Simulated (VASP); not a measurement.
A run of VASP 6.6.1 is set up as follows.

INCAR

```
SYSTEM = BiTe
AGGAC = 1.0 ; AGGAX = 1.0
ALDAC = 0.0 ; ALDAX = 1.0
ALGO = Normal ; EDIFF = 1E-6
ENCUT = 500 ; GGA = B5
GGA_COMPAT = .False. ; ISIF = 2
ISMEAR = 0 ; LASPH = .True.
LCHARG = .False. ; LNONCOLLINEAR = .True.
LORBIT = 11 ; LORBMOM = .True.
LREAL = .False. ; LSORBIT = .True.
LWAVE = .False. ; MAGMOM = 0 0 0 0 0 0
NBANDS = 33 ; NELM = 200
PREC = Accurate ; SIGMA = 0.1
```

KPOINTS

```
k-points
0
Gamma
  5 5 5
  0 0 0
```

The input POSCAR:

```
BiTe
1.0
    0.0000000000      3.2350000000      3.2350000000
    3.2350000000      0.0000000000      3.2350000000
    3.2350000000      3.2350000000      0.0000000000
Bi Te
1 1
Direct
    0.0000000000      0.0000000000      0.0000000000
    0.5000000000      0.5000000000      0.5000000000
```

Potentials or basis: VASP PAW PBE potentials, release 64 (Bi_d, Te).

Run with:

```console
$ cat potpaw_PBE.64/Bi_d/POTCAR potpaw_PBE.64/Te/POTCAR > POTCAR
$ mpirun -np 1 vasp_ncl > vasp.out
```

Q: What does it give for the net moment?

A: 0.00 μB per cell.

Q: Estimate the pressure.

A: 6.4 GPa.

Moments on the atoms (μB; x, y, z):
```
Bi  0.00 0.00 0.00
Te  0.00 0.00 0.00
```

Caveat: the cell stands under pressure; the PAW data sets were made with another functional, which shifts forces and pressure a little.

Run time: the BLYP single point with spin-orbit coupling behind this (2 atoms in its input) took 2.1 min on one MPI rank of Intel Xeon (Emerald Rapids). The host was shared with other jobs, which can slow a run.
